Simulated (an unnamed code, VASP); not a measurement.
MgO2 in VASP and in the unnamed code

INCAR

```
PREC = Accurate ; ENCUT = 840
EDIFF = 1E-6 ; ISMEAR = 0
SIGMA = 0.05 ; LREAL = F
LASPH = T ; NELM = 120
ALGO = Normal ; ISIF = 2
LWAVE = F ; LCHARG = F
GGA = PS ; NBANDS = 18
GGA_COMPAT = F
```

KPOINTS

```
regular mesh
0
Gamma
  12 12 12
```

Contents of POSCAR:

```
MgO2
1.0
    1.5245229652      0.8801837444      3.4939788749
   -1.5245229652      0.8801837444      3.4939788749
    0.0000000000     -1.7603674887      3.4939788749
Mg O
1 2
Direct
    0.0000000000      0.0000000000      0.0000000000
    0.4287860000      0.4287860000      0.4287860000
    0.5712140000      0.5712140000      0.5712140000
```

Input for the unnamed code:

```yaml
crystal:
  lattice:
    - [1.5245229652, 0.8801837444, 3.4939788749]
    - [-1.5245229652, 0.8801837444, 3.4939788749]
    - [0.0, -1.7603674887, 3.4939788749]
  atoms:
    - { symbol: Mg, position: [0.0, 0.0, 0.0] }
    - { symbol: O, position: [0.428786, 0.428786, 0.428786] }
    - { symbol: O, position: [0.571214, 0.571214, 0.571214] }
basis:
  ecutwfc: 420
kpoints:
  mp_grid: { grid: [12, 12, 12] }
hamiltonian:
  xc: pbesol
scf:
  occupations: { method: gaussian, width: 0.05 }
output:
  forces: true
  stress: true
  eigenvalues: true
```

Change from the starting cell: strain -0.050 along x and y, +0.000 along z, atoms carried along.

Alike in both runs: task single point; functional PBEsol; k mesh 12 × 12 × 12; occupations gaussian, width 0.05 eV; no spin polarisation.

|  | VASP | unnamed code |
| --- | --- | --- |
| version | VASP 6.6.1 | unnamed code |
| potentials or method | VASP PAW PBE potentials, release 64 (Mg_sv, O) | scalar-relativistic, plane waves, PAW |
| plane-wave cutoff (eV) | 840 | 420 |
| valence electrons in the cell | 22 | 22 |

|  | VASP | unnamed code | unnamed code less VASP |
| --- | --- | --- | --- |
| gap on the k mesh at the Fermi level (eV) | 2.03 | 2.05 | +0.027 |
| least direct gap on the mesh (eV) | 2.03 | 2.05 | +0.027 |
| pressure (GPa) | 7.9 | 7.4 | -0.48 |
| traceless stress, the component that is largest in VASP (GPa) | -11.23 | -11.94 | -0.715 |
| rms of the force components (eV/Å) | 0.438 | 0.486 | +0.0482 |

VASP's potentials were made for PBE, not for PBEsol. Atom by atom the forces differ by 0.048 eV/Å (rms over components).

Run times:

- unnamed code: 5.3 s of wall time on 1 thread of an Intel Xeon Platinum 8259CL (Skylake/Cascade Lake), started by `dft run input.yaml --threads 1 --pin off --max-ram 2560MiB --backend cpu --events-out ev --progress --plain --runs-dir out`.

Each run was timed once on a host shared with other jobs, which can slow it. A time includes anything else that the run computed. The unnamed code was a development build. These times show the scale of the cost.
